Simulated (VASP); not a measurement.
# FeAsNO (P4/nmm) in VASP: single point with PBE

Aim: the single point of FeAsNO with PBE.

Everything below comes from runs of VASP 6.6.1. Logs are shortened: lines on timing, memory, paths and dates and some standing lists are left out, and cuts for length are marked.

### Step 1. The cell of the first run

The structure is tetragonal, space group P4/nmm (No. 129). Conventional cell: a = 3.528 Å, b = 3.528 Å, c = 7.844 Å, α = 90.00°, β = 90.00°, γ = 90.00°. Within 2.7 Å of N (site symmetry 4mm) lie 4 O at 2.06 Å. Fe (site symmetry -4m2) has 4 As at 2.18 Å and 4 Fe at 2.49 Å within 2.9 Å. Within 3.0 Å of As (site symmetry 4mm) lie 4 Fe at 2.18 Å and 4 N at 2.95 Å. O (site symmetry -4m2) has 4 N at 2.06 Å and 4 O at 2.49 Å within 2.7 Å.

### Step 2. Single point, PBE

File POSCAR:

```
FeAsNO
1.0
    3.5277240000      0.0000000000      0.0000000000
    0.0000000000      3.5277240000      0.0000000000
    0.0000000000      0.0000000000      7.8444980000
N Fe As O
2 2 2 2
Direct
    0.2500000000      0.2500000000      0.1365000000
    0.7500000000      0.7500000000      0.8635000000
    0.7500000000      0.2500000000      0.5000000000
    0.2500000000      0.7500000000      0.5000000000
    0.2500000000      0.2500000000      0.6625000000
    0.7500000000      0.7500000000      0.3375000000
    0.7500000000      0.2500000000      0.0000000000
    0.2500000000      0.7500000000      0.0000000000
```

File INCAR.step1:

```
PREC     = Accurate       # precision mode
ENCUT    = 520            # plane-wave cutoff, eV
EDIFF    = 1E-6           # SCF threshold, eV
ISMEAR   = -1             # smearing method
SIGMA    = 0.0768         # smearing width, eV
LREAL    = False          # projectors in reciprocal space
LASPH    = True           # aspherical terms in the spheres
NELM     = 100            # most SCF steps
ALGO     = Normal         # electronic algorithm
ISIF     = 2              # what is computed and relaxed
LWAVE    = False          # write WAVECAR
LCHARG   = True           # write CHGCAR
LMAXMIX  = 4              # l up to which the mixer works
GGA      = PE             # functional
NBANDS   = 34             # bands
```

File KPOINTS.step1:

```
regular mesh
0
Gamma
  10 10 5
```

File INCAR.step2:

```
PREC     = Accurate       # precision mode
ENCUT    = 520            # plane-wave cutoff, eV
EDIFF    = 1E-6           # SCF threshold, eV
ISMEAR   = -5             # smearing method
SIGMA    = 0.0768         # smearing width, eV
LREAL    = False          # projectors in reciprocal space
LASPH    = True           # aspherical terms in the spheres
NELM     = 100            # most SCF steps
ALGO     = Normal         # electronic algorithm
ISIF     = 2              # what is computed and relaxed
LWAVE    = False          # write WAVECAR
LCHARG   = False          # write CHGCAR
LMAXMIX  = 4              # l up to which the mixer works
GGA      = PE             # functional
LORBIT   = 11             # projections on sites
NBANDS   = 34             # bands
NEDOS    = 1001           # points of the DOS
ICHARG   = 11             # starting density
```

File KPOINTS.step2:

```
regular mesh
0
Gamma
  15 15 8
```

Potentials or basis: VASP PAW PBE potentials, release 64 (N, Fe, As, O).

Run with:

```bash
> cat potpaw_PBE.64/N/POTCAR potpaw_PBE.64/Fe/POTCAR potpaw_PBE.64/As/POTCAR potpaw_PBE.64/O/POTCAR > POTCAR
> cp INCAR.step1 INCAR
> cp KPOINTS.step1 KPOINTS
> mpirun -np 1 vasp_std > vasp.out
> cp INCAR.step2 INCAR
> cp KPOINTS.step2 KPOINTS
> mpirun -np 1 vasp_std > vasp.out
```

OUTCAR:

```text
PREC = Accurate
   ENCUT = 520
   EDIFF = 1E-6
   ISMEAR = -5
   LREAL = False
   LASPH = True
   NELM = 100
   ISIF = 2
   GGA = PE
   LORBIT = 11
   ICHARG = 11

 ion  position               nearest neighbor table
   1  0.250  0.250  0.136-
   2  0.750  0.750  0.864-
   3  0.750  0.250  0.500-   5 2.18   6 2.18   6 2.18   5 2.18   4 2.49   4 2.49   4 2.49   4 2.49

   4  0.250  0.750  0.500-   5 2.18   6 2.18   5 2.18   6 2.18   3 2.49   3 2.49   3 2.49   3 2.49

   5  0.250  0.250  0.663-   3 2.18   4 2.18   4 2.18   3 2.18
   6  0.750  0.750  0.337-   3 2.18   4 2.18   3 2.18   4 2.18
   7  0.750  0.250  0.000-
   8  0.250  0.750  0.000-

  LATTYP: Found a simple tetragonal cell.
 ALAT       =     3.5277240000
 C/A-ratio  =     2.2236711262

  Lattice vectors:

 A1 = (   3.5277240000,   0.0000000000,   0.0000000000)
 A2 = (   0.0000000000,   3.5277240000,   0.0000000000)
 A3 = (   0.0000000000,   0.0000000000,   7.8444980000)

Analysis of symmetry for initial positions (statically):
=====================================================================
 Subroutine PRICEL returns:
 Original cell was already a primitive cell.

 Routine SETGRP: Setting up the symmetry group for a
 simple tetragonal supercell.

 Subroutine GETGRP returns: Found 16 space group operations
 (whereof  4 operations were pure point group operations)
 out of a pool of 16 trial point group operations.

The static configuration has the point symmetry C_2h.
 The point group associated with its full space group is D_4h.

Analysis of symmetry for dynamics (positions and initial velocities):
=====================================================================
 Subroutine PRICEL returns:
 Original cell was already a primitive cell.

 Routine SETGRP: Setting up the symmetry group for a
 simple tetragonal supercell.

 Subroutine GETGRP returns: Found 16 space group operations
 (whereof  4 operations were pure point group operations)
 out of a pool of 16 trial point group operations.

The dynamic configuration has the point symmetry C_2h.
 The point group associated with its full space group is D_4h.

 Subroutine INISYM returns: Found 16 space group operations
 (whereof  4 operations are pure point group operations),
 and found     1 'primitive' translations

----------------------------------------------------------------------------------------

                                     Primitive cell

  volume of cell :      97.6235

  direct lattice vectors                    reciprocal lattice vectors
     3.527724000  0.000000000  0.000000000     0.283468888  0.000000000  0.000000000
     0.000000000  3.527724000  0.000000000     0.000000000  0.283468888  0.000000000
     0.000000000  0.000000000  7.844498000     0.000000000  0.000000000  0.127477883

  length of vectors
     3.527724000  3.527724000  7.844498000     0.283468888  0.283468888  0.127477883

  position of ions in fractional coordinates (direct lattice)
     0.250000000  0.250000000  0.136500000
     0.750000000  0.750000000  0.863500000
     0.750000000  0.250000000  0.500000000
     0.250000000  0.750000000  0.500000000
     0.250000000  0.250000000  0.662500000
     0.750000000  0.750000000  0.337500000
     0.750000000  0.250000000  0.000000000
     0.250000000  0.750000000  0.000000000

  ion indices of the primitive-cell ions
   primitive index   ion index
                 1           1
                 2           2
                 3           3
                 4           4
                 5           5
                 6           6
                 7           7
                 8           8

----------------------------------------------------------------------------------------

 KPOINTS: regular mesh

Automatic generation of k-mesh.
 Grid dimensions read from file:
 generate k-points for:   15   15    8

 Generating k-lattice:

  Cartesian coordinates                     Fractional coordinates (reciprocal lattice)
     0.018897926  0.000000000  0.000000000     0.066666667  0.000000000  0.000000000
     0.000000000  0.018897926  0.000000000     0.000000000  0.066666667  0.000000000
     0.000000000  0.000000000  0.015934735     0.000000000  0.000000000  0.125000000

  Length of vectors
     0.018897926  0.018897926  0.015934735

  Shift w.r.t. Gamma in fractional coordinates (k-lattice)
     0.000000000  0.000000000  0.000000000

 TETIRR: Found   2692 inequivalent tetrahedra from    10800

 Subroutine IBZKPT returns following result:
 ===========================================

 Found    180 irreducible k-points:

 Following reciprocal coordinates:
            Coordinates               Weight
  0.000000  0.000000  0.000000      1.000000
  0.066667  0.000000  0.000000      4.000000
  0.133333  0.000000  0.000000      4.000000
  0.200000  0.000000  0.000000      4.000000
  0.266667  0.000000  0.000000      4.000000
  0.333333  0.000000  0.000000      4.000000
[... 16 lines left out ...]
  0.266667  0.200000  0.000000      8.000000
  0.333333  0.200000  0.000000      8.000000
 [... further k-points ...]
   k-points           NKPTS =    180   k-points in BZ     NKDIM =    180   number of bands    NBANDS=     34
   number of dos      NEDOS =   1001   number of ions     NIONS =      8
   total plane-waves  NPLWV =  47040
   dimension x,y,z NGX =    28 NGY =   28 NGZ =   60
   dimension x,y,z NGXF=    56 NGYF=   56 NGZF=  120
   ions per type =               2   2   2   2
   NGX,Y,Z   is equivalent  to a cutoff of  13.20, 13.20, 12.72 a.u.
   NGXF,Y,Z  is equivalent  to a cutoff of  26.39, 26.39, 25.43 a.u.
 SYSTEM =  unknown system
   PREC   = accura    normal or accurate (medium, high low for compatibility)
   ISTART =      0    job   : 0-new  1-cont  2-samecut
   ICHARG =     11    charge: 1-file 2-atom 10-const
   ISPIN  =      1    spin polarized calculation?
   LNONCOLLINEAR =      F non collinear calculations
   LSORBIT =      F    spin-orbit coupling
   LASPH  =      T    aspherical Exc in radial PAW
   ENCUT  =  520.0 eV  38.22 Ry    6.18 a.u.   6.56  6.56 14.59*2*pi/ulx,y,z
   NELM   =    100;   NELMIN=  2; NELMDL=  0     # of ELM steps
   EDIFF  = 0.1E-05   stopping-criterion for ELM
   LREAL  =      F    real-space projection
   EDIFFG = 0.1E-04   stopping-criterion for IOM
   NSW    =      0    number of steps for IOM
   IBRION =     -1    ionic relax: 0-MD 1-quasi-New 2-CG
   NFREE  =      0    steps in history (QN), initial steepest desc. (CG)
   ISIF   =      2    stress and relaxation
   ISYM   =      2    0-nonsym 1-usesym 2-fastsym
   POTIM  = 0.5000    time-step for ionic-motion
   TEBEG  =    0.0;   TEEND  =   0.0 temperature during run
   PSTRESS=    0.0 pullay stress
   NELECT =      48.0000    total number of electrons
   NUPDOWN=      -1.0000    fix difference up-down
   EMIN   =  10.00;   EMAX   =-10.00  energy-range for DOS
   EFERMI =   0.00;   METHOD = LEGACY
   ISMEAR =    -5;   SIGMA  =   0.08  broadening in eV -4-tet -1-fermi 0-gaus
   EFERMI_NEDOS =   21; number of points for ismear=-14 and -15
   IALGO  =     38    algorithm
   IMIX   =      4    mixing-type and parameters
     AMIX     =   0.40;   BMIX     =  1.00
     AMIX_MAG =   1.60;   BMIX_MAG =  1.00
  volume/ion in A,a.u.               =      12.20        82.35
  Fermi-wavevector in a.u.,A,eV,Ry     =   1.292123  2.441758 22.716033  1.669581
  Thomas-Fermi vector in A             =   2.423850
   LORBIT       =     11    0 simple, 1 ext, 2 COOP (PROOUT), +10 PAW based schemes
   GGA     = PE    functional components
   LHFCALC =     F    Hartree Fock is set to
   AEXX    =    0.0000 exact exchange contribution
   IVDW    =     0    specifies the selected vdW correction
   LEPSILON=     F    determine dielectric tensor
   LRPA    =     F    only Hartree local field effects (RPA)
 non-spin polarized calculation
 Fermi weights with tetrahedron method with Bloechl corrections
  energy-cutoff  :      520.00
  volume of cell :       97.62
 maximum number of plane-waves:      2663
 NGX is ok and might be reduce to    28

 number of electron      48.0000016 magnetization

 Free energy of the ion-electron system (eV)
  ---------------------------------------------------
  ext. energy  EPLUGINS =         0.00000000
  ---------------------------------------------------
  free energy    TOTEN  =       -39.27216190 eV

  energy without entropy =      -39.27216190  energy(sigma->0) =      -39.27216190

 E-fermi :   4.2975     XC(G=0): -11.2375

 val. band max:        4.2960950574   @ k =   0.2000   0.1333   0.0000
 cond. band min:       4.2887582179   @ k =   0.4667   0.3333   0.2500
 fundamental gap:     -0.0073368396
 Fermi energy:         4.2975362326

 k-point     1 :       0.0000    0.0000    0.0000
  band No.  band energies     occupation
      1     -15.3920      2.00000
      2     -12.4746      2.00000
      3      -9.6729      2.00000
      4      -8.8288      2.00000
      5      -6.9851      2.00000
      6      -6.4651      2.00000
[... 26 lines left out ...]
     33       9.4104      0.00000
     34       9.4104      0.00000

 k-point     2 :       0.0667    0.0000    0.0000
  band No.  band energies     occupation
      1     -15.3632      2.00000
      2     -12.5022      2.00000
      3      -9.6623      2.00000
      4      -8.7936      2.00000
      5      -7.0145      2.00000
      6      -6.4721      2.00000
[... 26 lines left out ...]
     33       9.1268      0.00000
     34       9.3885      0.00000
[... 775 lines left out ...]
     33       7.1847      0.00000
     34       8.1848      0.00000

 k-point    24 :       0.3333    0.2000    0.0000
  band No.  band energies     occupation
      1     -14.4933      2.00000
      2     -13.1989      2.00000
      3      -9.4045      2.00000
      4      -8.4507      2.00000
      5      -7.2512      2.00000
      6      -6.5276      2.00000
[... 26 lines left out ...]
     33       7.1578      0.00000
     34       7.9773      0.00000

 [... further k-points ...]

------------------------ aborting loop because EDIFF is reached ----------------------------------------

  FORCE on cell =-STRESS in cart. coord.  units (eV):
  Direction    XX          YY          ZZ          XY          YZ          ZX
  --------------------------------------------------------------------------------------
  -------------------------------------------------------------------------------------
  Total       10.7436648     10.7436648      7.3371627     -0.0000000      0.0000000      0.0000000
  in kB      176.3228820    176.3228820    120.4160496     -0.0000000      0.0000000      0.0000000
  external PRESSURE =     157.6872712 kB  Pullay stress =       0.0000000 kB

 VOLUME and BASIS-vectors are now :
 -----------------------------------------------------------------------------
  energy-cutoff  :      520.00
  volume of cell :       97.62
      direct lattice vectors                 reciprocal lattice vectors
     3.527724000  0.000000000  0.000000000     0.283468888  0.000000000  0.000000000
     0.000000000  3.527724000  0.000000000     0.000000000  0.283468888  0.000000000
     0.000000000  0.000000000  7.844498000     0.000000000  0.000000000  0.127477883

 POSITION                                       TOTAL-FORCE (eV/Angst)
 -----------------------------------------------------------------------------------
      0.88193      0.88193      1.07077         0.000000     -0.000000     -3.358154
      2.64579      2.64579      6.77372        -0.000000      0.000000      3.358154
      2.64579      0.88193      3.92225        -0.000000      0.000000      0.000000
      0.88193      2.64579      3.92225         0.000000     -0.000000      0.000000
      0.88193      0.88193      5.19698         0.000000      0.000000      3.050288
      2.64579      2.64579      2.64752        -0.000000     -0.000000     -3.050288
      2.64579      0.88193      0.00000         0.000000      0.000000      0.000000
      0.88193      2.64579      0.00000        -0.000000      0.000000      0.000000
 -----------------------------------------------------------------------------------
    total drift:                               -0.000000      0.000000     -0.000000

  FREE ENERGIE OF THE ION-ELECTRON SYSTEM (eV)
  ---------------------------------------------------
  free  energy   TOTEN  =       -39.2721618994 eV

  energy  without entropy=      -39.2721618994  energy(sigma->0) =      -39.27216190

 total charge

# of ion       s       p       d       tot
------------------------------------------
    1        1.416   1.784   0.000   3.199
    2        1.416   1.784   0.000   3.199
    3        0.519   0.663   6.737   7.919
    4        0.519   0.663   6.737   7.919
    5        1.267   1.562   0.118   2.946
    6        1.267   1.562   0.118   2.946
    7        1.651   2.985   0.000   4.636
    8        1.651   2.985   0.000   4.636
--------------------------------------------------
tot          9.705  13.987  13.710  37.402
```

Run time: 16 min. Hardware: 1 thread of Intel Xeon 8259CL, shared host; peak memory 0.62 GiB.

What came out:

```
Valence electrons inside the program's atomic spheres : N 3.20; Fe 7.92; As 2.95; O 4.64
```

Caveat: the run has no spin polarisation; tetrahedron occupations give inexact forces and stress in metals.
